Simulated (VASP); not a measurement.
# Pd (Fm-3m) in VASP: single point with r2SCAN

Aim: the single point of Pd with r2SCAN.

All numbers are computed with VASP 6.6.1; they aren't measurements. Logs are shortened: lines on timing, memory, paths and dates and some standing lists are left out, and cuts for length are marked.

### Step 1. The cell of the first run

Symmetry: Fm-3m, No. 225, cubic system. Conventional cell: a = 3.912 Å, b = 3.912 Å, c = 3.912 Å, α = 90.00°, β = 90.00°, γ = 90.00°. Pd (site symmetry m-3m) has 12 Pd at 2.77 Å within 3.6 Å.

### Step 2. Single point, r2SCAN

The input, POSCAR:

```
Pd
1.0
    0.0000000000      1.9561699632      1.9561699632
    1.9561699632      0.0000000000      1.9561699632
    1.9561699632      1.9561699632      0.0000000000
Pd
1
Direct
    0.0000000000      0.0000000000      0.0000000000
```

The input, INCAR.step1:

```
PREC = Accurate ; ENCUT = 550
ISMEAR = 0 ; SIGMA = 0.02
LREAL = False ; LASPH = True
NELM = 120 ; NBANDS = 11
GGA = PE ; ALGO = Normal
EDIFF = 1E-5 ; LWAVE = True
LCHARG = False ; GGA_COMPAT = False
```

The input, INCAR.step2:

```
PREC = Accurate ; ENCUT = 550
EDIFF = 1E-6 ; ISMEAR = 0
SIGMA = 0.02 ; LREAL = False
LASPH = True ; NELM = 120
ALGO = Normal ; ISIF = 2
LWAVE = False ; LCHARG = True
METAGGA = R2SCAN ; LMIXTAU = True
LELF = True ; LVHAR = True
NBANDS = 11 ; ISTART = 1
GGA_COMPAT = False
```

The input, KPOINTS:

```
Automatic mesh
0
Gamma
  8 8 8
```

Potentials or basis: VASP PAW PBE potentials, release 64 (Pd).

The run is started by

```
$ cat potpaw_PBE.64/Pd/POTCAR > POTCAR
$ cp INCAR.step1 INCAR
$ mpirun -np 1 vasp_std > vasp.out
$ cp INCAR.step2 INCAR
$ mpirun -np 1 vasp_std > vasp.out
```

OUTCAR:

```text
PREC = Accurate
   ENCUT = 550
   EDIFF = 1E-6
   ISMEAR = 0
   LREAL = False
   LASPH = True
   NELM = 120
   ISIF = 2
   METAGGA = R2SCAN
   ISTART = 1

 ion  position               nearest neighbor table
   1  0.000  0.000  0.000-

  LATTYP: Found a face centered cubic cell.
 ALAT       =     3.9123399264

  Lattice vectors:

 A1 = (   0.0000000000,   1.9561699632,   1.9561699632)
 A2 = (   1.9561699632,   0.0000000000,   1.9561699632)
 A3 = (   1.9561699632,   1.9561699632,   0.0000000000)

Analysis of symmetry for initial positions (statically):
=====================================================================
 Subroutine PRICEL returns:
 Original cell was already a primitive cell.

 Routine SETGRP: Setting up the symmetry group for a
 face centered cubic supercell.

 Subroutine GETGRP returns: Found 48 space group operations
 (whereof 48 operations were pure point group operations)
 out of a pool of 48 trial point group operations.

The static configuration has the point symmetry O_h .

Analysis of symmetry for dynamics (positions and initial velocities):
=====================================================================
 Subroutine PRICEL returns:
 Original cell was already a primitive cell.

 Routine SETGRP: Setting up the symmetry group for a
 face centered cubic supercell.

 Subroutine GETGRP returns: Found 48 space group operations
 (whereof 48 operations were pure point group operations)
 out of a pool of 48 trial point group operations.

The dynamic configuration has the point symmetry O_h .

 Subroutine INISYM returns: Found 48 space group operations
 (whereof 48 operations are pure point group operations),
 and found     1 'primitive' translations

----------------------------------------------------------------------------------------

                                     Primitive cell

  volume of cell :      14.9710

  direct lattice vectors                    reciprocal lattice vectors
     0.000000000  1.956169963  1.956169963    -0.255601512  0.255601512  0.255601512
     1.956169963  0.000000000  1.956169963     0.255601512 -0.255601512  0.255601512
     1.956169963  1.956169963  0.000000000     0.255601512  0.255601512 -0.255601512

  length of vectors
     2.766442092  2.766442092  2.766442092     0.442714805  0.442714805  0.442714805

  position of ions in fractional coordinates (direct lattice)
     0.000000000  0.000000000  0.000000000

  ion indices of the primitive-cell ions
   primitive index   ion index
                 1           1

----------------------------------------------------------------------------------------

 KPOINTS: Automatic mesh

Automatic generation of k-mesh.
 Grid dimensions read from file:
 generate k-points for:    8    8    8

 Generating k-lattice:

  Cartesian coordinates                     Fractional coordinates (reciprocal lattice)
    -0.031950189  0.031950189  0.031950189     0.125000000  0.000000000  0.000000000
     0.031950189 -0.031950189  0.031950189     0.000000000  0.125000000  0.000000000
     0.031950189  0.031950189 -0.031950189     0.000000000  0.000000000  0.125000000

  Length of vectors
     0.055339351  0.055339351  0.055339351

  Shift w.r.t. Gamma in fractional coordinates (k-lattice)
     0.000000000  0.000000000  0.000000000

 Subroutine IBZKPT returns following result:
 ===========================================

 Found     29 irreducible k-points:

 Following reciprocal coordinates:
            Coordinates               Weight
  0.000000  0.000000  0.000000      1.000000
  0.125000  0.000000  0.000000      8.000000
  0.250000  0.000000  0.000000      8.000000
  0.375000  0.000000  0.000000      8.000000
  0.500000  0.000000  0.000000      4.000000
  0.125000  0.125000  0.000000      6.000000
[... 16 lines left out ...]
  0.500000  0.250000  0.125000     48.000000
 -0.375000  0.250000  0.125000     24.000000
 [... further k-points ...]
   k-points           NKPTS =     29   k-points in BZ     NKDIM =     29   number of bands    NBANDS=     11
   number of dos      NEDOS =    301   number of ions     NIONS =      1
   total plane-waves  NPLWV =  13824
   dimension x,y,z NGX =    24 NGY =   24 NGZ =   24
   dimension x,y,z NGXF=    48 NGYF=   48 NGZF=   48
   ions per type =               1
   NGX,Y,Z   is equivalent  to a cutoff of  14.42, 14.42, 14.42 a.u.
   NGXF,Y,Z  is equivalent  to a cutoff of  28.85, 28.85, 28.85 a.u.
 SYSTEM =  unknown system
   PREC   = accura    normal or accurate (medium, high low for compatibility)
   ISTART =      1    job   : 0-new  1-cont  2-samecut
   ICHARG =      0    charge: 1-file 2-atom 10-const
   ISPIN  =      1    spin polarized calculation?
   LNONCOLLINEAR =      F non collinear calculations
   LSORBIT =      F    spin-orbit coupling
   LASPH  =      T    aspherical Exc in radial PAW
   ENCUT  =  550.0 eV  40.42 Ry    6.36 a.u.   5.29  5.29  5.29*2*pi/ulx,y,z
   NELM   =    120;   NELMIN=  2; NELMDL=  0     # of ELM steps
   EDIFF  = 0.1E-05   stopping-criterion for ELM
   LREAL  =      F    real-space projection
   EDIFFG = 0.1E-04   stopping-criterion for IOM
   NSW    =      0    number of steps for IOM
   IBRION =     -1    ionic relax: 0-MD 1-quasi-New 2-CG
   NFREE  =      0    steps in history (QN), initial steepest desc. (CG)
   ISIF   =      2    stress and relaxation
   ISYM   =      2    0-nonsym 1-usesym 2-fastsym
   POTIM  = 0.5000    time-step for ionic-motion
   TEBEG  =    0.0;   TEEND  =   0.0 temperature during run
   PSTRESS=    0.0 pullay stress
   NELECT =      10.0000    total number of electrons
   NUPDOWN=      -1.0000    fix difference up-down
   EMIN   =  10.00;   EMAX   =-10.00  energy-range for DOS
   EFERMI =   0.00;   METHOD = LEGACY
   ISMEAR =     0;   SIGMA  =   0.02  broadening in eV -4-tet -1-fermi 0-gaus
   EFERMI_NEDOS =   21; number of points for ismear=-14 and -15
   IALGO  =     38    algorithm
   IMIX   =      4    mixing-type and parameters
     AMIX     =   0.40;   BMIX     =  1.00
     AMIX_MAG =   1.60;   BMIX_MAG =  1.00
  volume/ion in A,a.u.               =      14.97       101.03
  Fermi-wavevector in a.u.,A,eV,Ry     =   1.431061  2.704314 27.863868  2.047937
  Thomas-Fermi vector in A             =   2.550839
   LORBIT       =      0    0 simple, 1 ext, 2 COOP (PROOUT), +10 PAW based schemes
   METAGGA = R2SCAN    functional components
   LHFCALC =     F    Hartree Fock is set to
   AEXX    =    0.0000 exact exchange contribution
   IVDW    =     0    specifies the selected vdW correction
   LEPSILON=     F    determine dielectric tensor
   LRPA    =     F    only Hartree local field effects (RPA)
 non-spin polarized calculation
 Gauss-broadening in eV      SIGMA  =   0.02
  energy-cutoff  :      550.00
  volume of cell :       14.97
 maximum number of plane-waves:       447
 NGX is ok and might be reduce to    24

 number of electron       9.9999998 magnetization

 Free energy of the ion-electron system (eV)
  ---------------------------------------------------
  ext. energy  EPLUGINS =         0.00000000
  ---------------------------------------------------
  free energy    TOTEN  =       -22.92771663 eV

  energy without entropy =      -22.92689492  energy(sigma->0) =      -22.92730578

 E-fermi :   9.4460     XC(G=0): -14.0047

 val. band max:        9.4283009232   @ k =  -0.3750   0.3750   0.1250
 cond. band min:       9.4594301253   @ k =   0.5000   0.2500   0.0000
 fundamental gap:      0.0311292021
 Fermi energy:         9.4459547640

 k-point     1 :       0.0000    0.0000    0.0000
  band No.  band energies     occupation
      1       2.3022      2.00000
      2       6.5490      2.00000
      3       6.5490      2.00000
      4       6.5490      2.00000
      5       8.1276      2.00000
      6       8.1276      2.00000
      7      27.3840      0.00000
      8      32.0043      0.00000
      9      32.2688      0.00000
     10      32.2688      0.00000
     11      32.2688      0.00000

 k-point     2 :       0.1250    0.0000    0.0000
  band No.  band energies     occupation
      1       2.8612      2.00000
      2       6.3820      2.00000
      3       6.7227      2.00000
      4       6.7227      2.00000
      5       8.0630      2.00000
      6       8.0630      2.00000
      7      27.7761      0.00000
      8      29.4908      0.00000
      9      32.0238      0.00000
     10      32.8697      0.00000
     11      32.8697      0.00000

 k-point     3 :       0.2500    0.0000    0.0000
  band No.  band energies     occupation
      1       3.9910      2.00000
      2       6.5708      2.00000
      3       6.8327      2.00000
      4       6.8327      2.00000
      5       8.2967      2.00000
      6       8.2967      2.00000
      7      24.4831      0.00000
      8      28.4472      0.00000
      9      32.0146      0.00000
     10      33.8457      0.00000
     11      33.8457      0.00000

 k-point     4 :       0.3750    0.0000    0.0000
  band No.  band energies     occupation
      1       4.1820      2.00000
      2       6.6049      2.00000
      3       6.6049      2.00000
      4       8.6960      2.00000
      5       8.9986      2.00000
      6       8.9986      2.00000
      7      19.7693      0.00000
      8      27.3155      0.00000
      9      32.0144      0.00000
     10      32.3659      0.00000
     11      32.3659      0.00000

 k-point     5 :       0.5000    0.0000    0.0000
  band No.  band energies     occupation
      1       4.0813      2.00000
      2       6.4786      2.00000
      3       6.4786      2.00000
      4       9.3673      2.00000
      5       9.3673      2.00000
      6      10.6883      0.00000
      7      16.9775      0.00000
      8      26.7597      0.00000
      9      31.3485      0.00000
     10      31.3485      0.00000
     11      32.0153      0.00000
[... 211 lines left out ...]
 k-point    21 :       0.5000    0.5000    0.0000
  band No.  band energies     occupation
      1       3.9746      2.00000
      2       4.2509      2.00000
      3       9.3092      2.00000
      4       9.7036      0.00000
      5       9.7036      0.00000
      6      13.0382      0.00000
      7      20.5304      0.00000
      8      23.2127      0.00000
      9      23.2127      0.00000
     10      31.2926      0.00000
     11      31.6654      0.00000

 k-point    22 :       0.3750    0.2500    0.1250
  band No.  band energies     occupation
      1       5.0030      2.00000
      2       5.5250      2.00000
      3       6.5824      2.00000
      4       7.8473      2.00000
      5       8.0172      2.00000
      6       9.7151      0.00000
      7      25.0809      0.00000
      8      25.8260      0.00000
      9      29.4953      0.00000
     10      32.0254      0.00000
     11      32.2500      0.00000

 k-point    23 :       0.5000    0.2500    0.1250
  band No.  band energies     occupation
      1       5.0929      2.00000
      2       5.9484      2.00000
      3       6.3923      2.00000
      4       7.6443      2.00000
      5       8.8742      2.00000
      6      12.0260      0.00000
      7      20.5282      0.00000
      8      25.1193      0.00000
      9      27.4055      0.00000
     10      32.0045      0.00000
     11      32.4051      0.00000

 k-point    24 :      -0.3750    0.2500    0.1250
  band No.  band energies     occupation
      1       5.0247      2.00000
      2       5.7464      2.00000
      3       6.9833      2.00000
      4       7.4001      2.00000
      5       9.2399      2.00000
      6      14.5261      0.00000
      7      17.0690      0.00000
      8      25.6869      0.00000
      9      25.9721      0.00000
     10      31.4519      0.00000
     11      32.0396      0.00000

 [... further k-points ...]
[... 5 lines left out ...]
  --------------------------------------------------------------------------------------
  -------------------------------------------------------------------------------------
  Total        0.0643834      0.0643834      0.0643834      0.0000000      0.0000000      0.0000000
  in kB        6.8902511      6.8902511      6.8902511      0.0000000      0.0000000      0.0000000
  external PRESSURE =       6.8902511 kB  Pullay stress =       0.0000000 kB

 VOLUME and BASIS-vectors are now :
 -----------------------------------------------------------------------------
  energy-cutoff  :      550.00
  volume of cell :       14.97
      direct lattice vectors                 reciprocal lattice vectors
     0.000000000  1.956169963  1.956169963    -0.255601512  0.255601512  0.255601512
     1.956169963  0.000000000  1.956169963     0.255601512 -0.255601512  0.255601512
     1.956169963  1.956169963  0.000000000     0.255601512  0.255601512 -0.255601512

 POSITION                                       TOTAL-FORCE (eV/Angst)
 -----------------------------------------------------------------------------------
      0.00000      0.00000      0.00000         0.000000      0.000000      0.000000
 -----------------------------------------------------------------------------------
    total drift:                               -0.000000      0.000000     -0.000000

  FREE ENERGIE OF THE ION-ELECTRON SYSTEM (eV)
  ---------------------------------------------------
  free  energy   TOTEN  =       -22.9277166347 eV

  energy  without entropy=      -22.9268949246  energy(sigma->0) =      -22.92730578
```

Run time: 24 s. Hardware: 1 thread of Intel Xeon 8481C, shared host; peak memory 0.14 GiB.

Results:

- Free energy: -22.9277 eV
- Pressure: 0.7 GPa
- Band gap on the k mesh: zero (bands 5 and 6 overlap by 1.64 eV)

Caveat: the PAW data sets were made with another functional, which shifts forces and pressure a little.

The gap in the log of VASP goes by the Fermi energy; the results here count the filled bands.